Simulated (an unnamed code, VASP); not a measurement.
**GaP in VASP and in the unnamed code**

File POSCAR:

```
GaP
1.0
    0.0000000000      2.7254101929      2.7254101929
    2.7254101929      0.0000000000      2.7254101929
    2.7254101929      2.7254101929      0.0000000000
Ga P
1 1
Direct
    0.0000000000      0.0000000000      0.0000000000
    0.2500000000      0.2500000000      0.2500000000
```

Contents of INCAR.step1:

```
ALGO = Normal ; EDIFF = 1E-5
ENCUT = 520 ; GGA = PE
ISIF = 2 ; ISMEAR = 0
LASPH = True ; LREAL = False
LWAVE = True ; NBANDS = 16
NELM = 60 ; PREC = Accurate
SIGMA = 0.01
```

INCAR.step2

```
AEXX = 0.25 ; ALGO = Normal
EDIFF = 1E-7 ; ENCUT = 520
GGA = PE ; ISIF = 2
ISMEAR = 0 ; ISTART = 1
LASPH = True ; LCHARG = True
LELF = True ; LHFCALC = True
LREAL = False ; LVHAR = True
LWAVE = False ; NBANDS = 16
NELM = 60 ; PREC = Accurate
PRECFOCK = Normal ; SIGMA = 0.01
```

KPOINTS

```
k-points
0
Gamma
  6 6 6
```

Input for the unnamed code:

```yaml
crystal:
  lattice:
    - [0.0, 2.7254101929, 2.7254101929]
    - [2.7254101929, 0.0, 2.7254101929]
    - [2.7254101929, 2.7254101929, 0.0]
  atoms:
    - { symbol: Ga, position: [0.0, 0.0, 0.0] }
    - { symbol: P, position: [0.25, 0.25, 0.25] }
kpoints:
  mp_grid: { grid: [6, 6, 6] }
  band_path:
    path:
      - [0.0, 0.0, 0.0]
      - [-0.5, -0.5, 0.0]
      - [-0.375, -0.375, 0.25]
      - [-0.375, 0.0, 0.375]
      - [0.0, 0.0, 0.5]
      - [-0.5, -0.25, 0.25]
      - [-0.45, -0.45, 0.0]
    npoints: 1
hamiltonian:
  xc: pbe0
scf:
  occupations: { method: fixed }
  n_extra_bands: 4
output:
  forces: true
  stress: true
  eigenvalues: true
```

Alike in both runs: task single point; functional PBE0; k mesh 6 × 6 × 6; no spin polarisation.

```csv
,VASP,unnamed code
version,VASP 6.6.1,unnamed code
potentials or method,"VASP PAW PBE potentials, release 64 (Ga_d, P)","plane waves, PAW"
plane-wave cutoff (eV),520,420
occupations,"gaussian, width 0.01 eV",fixed
valence electrons in the cell,18,18
```

|  | VASP | unnamed code | unnamed code less VASP |
| --- | --- | --- | --- |
| gap on the k mesh at the Fermi level (eV) | 2.98 | 2.96 | -0.022 |
| pressure (GPa) | 0.3 | 0.5 | +0.20 |

The unnamed code's warnings: stress exchange threshold loose, stress scf threshold loose.

Run times:

- unnamed code: 36 s of wall time on 2 threads of an Arm Neoverse V2, started by `dft run input.yaml --threads 2 --pin off --max-ram 4608MiB --backend cpu --events-out ev --progress --plain --runs-dir out`.

Each run was timed once on a shared host, so it is rough. A run may also have computed things that aren't shown. The unnamed code was a development build.
